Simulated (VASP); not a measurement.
Runs of VASP 6.6.1 on RbOs3. The structure is that of space group Pm-3m (No. 221), or close to it. The cells are those of the table. 

| task | cell | k mesh | cutoff (eV) | gap on the mesh (eV) | pressure (GPa) | relaxed volume (Å³/atom) |
| --- | --- | --- | --- | --- | --- | --- |
| single point | a = 4.138 Å, 4 atoms | 4 × 4 × 4 | 520 | none | 0.5 | - |
| single point | a = 4.140 Å, 4 atoms | 12 × 12 × 12 | 520 | none | 0.5 | - |
| relaxation of cell and atoms | relaxed from a = 4.293 Å, 4 atoms | 4 × 4 × 4 | 600 | none | -0.3 | 17.81 |
| single point | a = 4.293 Å, 4 atoms | 4 × 4 × 4 | 520 | none | -12.4 | - |
| relaxation of cell and atoms | relaxed from a = 4.138 Å, 4 atoms | 12 × 12 × 12 | 600 | none | 0.0 | (a) |

Alike in all rows: level PBE; potentials or basis VASP PAW PBE potentials, release 64 (Rb_sv, Os); no spin polarisation; smearing gaussian 0.1 eV.

Q: Fill in the values left out.

A: (a) 17.80.

Caveats: some runs use coarse meshes; spin-orbit coupling is left out, which moves the levels of the heavy elements.

A k mesh can miss the band edges, and the runs leave out spin-orbit coupling on Os, Rb.

A gap of «none» marks levels without a gap at the run's occupations.

Wall-clock times with 4 atoms in the input: PBE single point (3 runs), 10 to 99 s each; PBE cell relaxation (2 runs), 40 s to 4.4 min each. They ran on one MPI rank of Intel Xeon Platinum 8488C (Sapphire Rapids). Launch command: `mpirun -np 1 vasp_std > vasp.out`. Each time covers all that its run computed. The hosts were shared with other jobs.
